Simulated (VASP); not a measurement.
# Ti4HC5 in VASP: further runs, part 2 of 2

VASP 6.6.1. Earlier steps stand in the parts before.

### Step 3. Relaxation of the atoms, r2SCAN

Input file POSCAR:

```
Ti4HC5
1.0
    3.0603581490      0.0000000000      0.0000000000
   -1.5301790745      2.6503479017      0.0000000000
    0.0000000000      0.0000000000     28.8457018777
C Ti H
5 4 1
Selective dynamics
Direct
    0.3333333333      0.6666666667      0.2946712836  F F F
    0.0000000000      0.0000000000      0.3812967357  F F F
    0.6666666667      0.3333333333      0.4679426493  T T T
    0.3333333333      0.6666666667      0.5571686348  T T T
    0.6666666667      0.3333333333      0.6746626748  T T T
    0.6666666667      0.3333333333      0.3379840097  F F F
    0.3333333333      0.6666666667      0.4246094617  F F F
    0.0000000000      0.0000000000      0.5093820163  T T T
    0.6666666667      0.3333333333      0.5928480596  T T T
    0.6666666667      0.3333333333      0.7127966057  T T T
```

Input file INCAR.step1:

```
PREC = Accurate
ENCUT = 520
ISMEAR = 0
SIGMA = 0.1
LREAL = F
LASPH = T
NELM = 100
LDIPOL = T
IDIPOL = 3
DIPOL = 0.5 0.5 0.495
GGA = PE
ALGO = Normal
EDIFF = 1E-4
LWAVE = T
LCHARG = F
KPAR = 4
```

Input file INCAR.step2:

```
PREC = Accurate
ENCUT = 520
EDIFF = 1E-6
ISMEAR = 0
SIGMA = 0.1
LREAL = F
LASPH = T
NELM = 100
ALGO = Normal
ISIF = 2
LWAVE = F
LCHARG = F
LDIPOL = T
IDIPOL = 3
DIPOL = 0.5 0.5 0.495
METAGGA = R2SCAN
LMIXTAU = T
IBRION = 2
NSW = 90
EDIFFG = -0.03
ISTART = 1
KPAR = 4
```

Input file KPOINTS:

```
regular mesh
0
Gamma
  12 12 1
```

Potentials or basis: VASP PAW PBE potentials, release 64 (C, Ti_sv, H).

Started as:

```
cat potpaw_PBE.64/C/POTCAR potpaw_PBE.64/Ti_sv/POTCAR potpaw_PBE.64/H/POTCAR > POTCAR
cp INCAR.step1 INCAR
mpirun -np 4 vasp_std > vasp.out
cp INCAR.step2 INCAR
mpirun -np 4 vasp_std > vasp.out
```

OUTCAR:

```text
PREC = Accurate
   ENCUT = 520
   EDIFF = 1E-6
   ISMEAR = 0
   LREAL = F
   LASPH = T
   NELM = 100
   ISIF = 2
   METAGGA = R2SCAN
   IBRION = 2
   NSW = 90
   EDIFFG = -0.03
   ISTART = 1

 ion  position               nearest neighbor table
   1  0.333  0.667  0.295-   6 2.16   6 2.16   6 2.16
   2  0.000  0.000  0.381-   6 2.16   7 2.16   6 2.16   7 2.16   6 2.16   7 2.16
   3  0.667  0.333  0.468-   8 2.13   8 2.13   8 2.13   7 2.16   7 2.16   7 2.16
   4  0.333  0.667  0.557-   9 2.04   9 2.04   9 2.04   8 2.24   8 2.24   8 2.24
   5  0.667  0.333  0.675-  10 1.10   9 2.36
   6  0.667  0.333  0.338-   2 2.16   2 2.16   2 2.16   1 2.16   1 2.16   1 2.16
   7  0.333  0.667  0.425-   2 2.16   2 2.16   2 2.16   3 2.16   3 2.16   3 2.16
   8  0.000  0.000  0.509-   3 2.13   3 2.13   3 2.13   4 2.24   4 2.24   4 2.24
   9  0.667  0.333  0.593-   4 2.04   4 2.04   4 2.04   5 2.36
  10  0.667  0.333  0.713-   5 1.10
[... 448 lines left out ...]

 val. band max:        0.3425855538   @ k =   0.2500   0.0833   0.0000
 cond. band min:       0.3904456488   @ k =   0.1667   0.1667   0.0000
 fundamental gap:      0.0478600950
 Fermi energy:         0.3620214749

 k-point     1 :       0.0000    0.0000    0.0000
  band No.  band energies     occupation
      1     -58.7776      2.00000
      2     -58.7013      2.00000
      3     -58.4875      2.00000
      4     -58.2397      2.00000
      5     -34.1897      2.00000
      6     -33.9301      2.00000
[... 825 lines left out ...]
     40       2.9642      0.00000
     41       3.1317      0.00000

------------------------ aborting loop because EDIFF is reached ----------------------------------------

 vacuum level on the upper side and lower side of the slab       (xc-potential included)        -1.593         1.574

  FORCE on cell =-STRESS in cart. coord.  units (eV):
  Direction    XX          YY          ZZ          XY          YZ          ZX
  --------------------------------------------------------------------------------------
  -------------------------------------------------------------------------------------
  Total       -0.7605448     -0.7605448     -1.5226440      0.0000000      0.0000000     -0.0000000
  in kB       -5.2080981     -5.2080981    -10.4268396      0.0000000      0.0000000     -0.0000000
  external PRESSURE =      -6.9476786 kB  Pullay stress =       0.0000000 kB
[... 25 lines left out ...]
  FREE ENERGIE OF THE ION-ELECTRON SYSTEM (eV)
  ---------------------------------------------------
  free  energy   TOTEN  =      -104.8442520458 eV

  energy  without entropy=     -104.8235042787  energy(sigma->0) =     -104.83387816

 reached required accuracy - stopping structural energy minimisation

 vacuum level on the upper side and lower side of the slab         4.007         7.233
```

OUTCAR.step1:

```text
PREC = Accurate
   ENCUT = 520
   ISMEAR = 0
   LREAL = F
   LASPH = T
   NELM = 100
   GGA = PE
[... 1101 lines left out ...]
      1.53018      0.88345     17.10112         0.000000     -0.000000      3.187919
      1.53018      0.88345     20.56112        -0.000000      0.000000      0.205063
 -----------------------------------------------------------------------------------
    total drift:                               -0.000001      0.000000      0.013775

  FREE ENERGIE OF THE ION-ELECTRON SYSTEM (eV)
  ---------------------------------------------------
  free  energy   TOTEN  =       -79.1049374603 eV

  energy  without entropy=      -79.0809962906  energy(sigma->0) =      -79.09296688

 vacuum level on the upper side and lower side of the slab         4.231         7.160
```

OSZICAR.step1:

```text
N       E                     dE             d eps       ncg     rms          rms(c)
DAV:   1     0.882737136640E+03    0.88274E+03   -0.35497E+04  1710   0.168E+03
DAV:   2     0.429065162936E+02   -0.83983E+03   -0.82420E+03  1689   0.524E+02
[... 13 lines left out ...]
DAV:  16    -0.791251878230E+02    0.67476E-01   -0.81519E-01  2202   0.687E+00    0.936E-01
DAV:  17    -0.791298253009E+02   -0.46375E-02   -0.29651E-01  2268   0.257E+00    0.990E-01
DAV:  18    -0.791074828528E+02    0.22342E-01   -0.13427E-01  2340   0.140E+00    0.349E-01
DAV:  19    -0.791068401156E+02    0.64274E-03   -0.34110E-02  2332   0.105E+00    0.323E-01
DAV:  20    -0.791050011282E+02    0.18390E-02   -0.94552E-03  2203   0.476E-01    0.135E-01
DAV:  21    -0.791048973590E+02    0.10377E-03   -0.33970E-03  2148   0.262E-01    0.827E-02
DAV:  22    -0.791049374603E+02   -0.40101E-04   -0.71719E-04  1539   0.136E-01
   1 F= -.79104937E+02 E0= -.79092967E+02  d E =-.239412E-01
```

Wall time 66 min (4 MPI ranks of Intel Xeon 6975P-C (Granite Rapids), shared host); peak memory 0.51 GiB.

What came out:

```yaml
Free_energy: -104.8443 eV
Energy_gained_by_relaxing: 91.0 meV/atom
Ionic_steps: 31
Band_gap_on_the_k_mesh: zero (an odd number of electrons rules out a gap without spin polarisation)
```

Step by step:
```tsv
step	energy change (eV)	largest force on free atoms (eV/Å)	pressure (GPa)
1	0.0000	3.2603	-2.17
2	-0.3922	3.2959	-3.55
3	-0.4102	2.9142	-3.48
4	-0.6881	1.6772	-2.88
5	-0.6882	1.6518	-2.90
6	-0.7165	3.7799	-2.14
7	-0.7729	1.6882	-2.55
8	-0.8305	0.7558	-2.22
9	-0.8384	0.4375	-2.33
10	-0.8567	0.5316	-2.14
11	-0.8575	0.5562	-2.09
12	-0.8630	0.5901	-1.83
13	-0.8643	0.2940	-1.91
14	-0.8700	0.2833	-1.82
15	-0.8787	0.3902	-1.57
16	-0.8832	0.3671	-1.51
17	-0.8887	0.3854	-1.38
18	-0.8838	1.2604	-1.11
19	-0.8894	0.6250	-1.31
20	-0.8923	0.5759	-1.25
21	-0.8990	0.4216	-1.09
22	-0.9044	0.4531	-0.75
23	-0.9068	0.2897	-0.72
24	-0.9086	0.2417	-0.68
25	-0.9087	0.2547	-0.66
26	-0.9098	0.0714	-0.67
27	-0.9098	0.0728	-0.68
28	-0.9099	0.0534	-0.68
29	-0.9101	0.0436	-0.69
30	-0.9101	0.0342	-0.69
31	-0.9101	0.0203	-0.69
```

Final structure:
```
CELL_PARAMETERS angstrom
3.06036 0.00000 0.00000
-1.53018 2.65035 0.00000
0.00000 0.00000 28.84570
ATOMIC_POSITIONS crystal
C 0.33333 0.66667 0.29467
C 0.00000 0.00000 0.38130
C 0.66667 0.33333 0.46829
C 0.33333 0.66667 0.55678
C 0.66667 0.33333 0.66175
Ti 0.66667 0.33333 0.33798
Ti 0.33333 0.66667 0.42461
Ti 0.00000 0.00000 0.51006
Ti 0.66667 0.33333 0.59479
H 0.66667 0.33333 0.69966
```

Levels at points of the mesh, in eV from the Fermi level:
```tsv
k point	band 31	band 32	band 33	band 34	band 35	band 36	band 37	band 38
(0.00, 0.00, 0.00)	-1.09	-0.09	0.53	0.53	0.94	0.94	1.40	1.40
(0.50, 0.00, 0.00)	-2.37	-1.94	-1.38	-1.38	0.24	0.40	1.01	1.41
```

Caveat: the PAW data sets were made with another functional, which shifts forces and pressure a little; an odd number of electrons without spin polarisation forces a metal; a magnetic or distorted state may lie lower.

The gap in the log of VASP goes by the Fermi energy; the results here count the filled bands.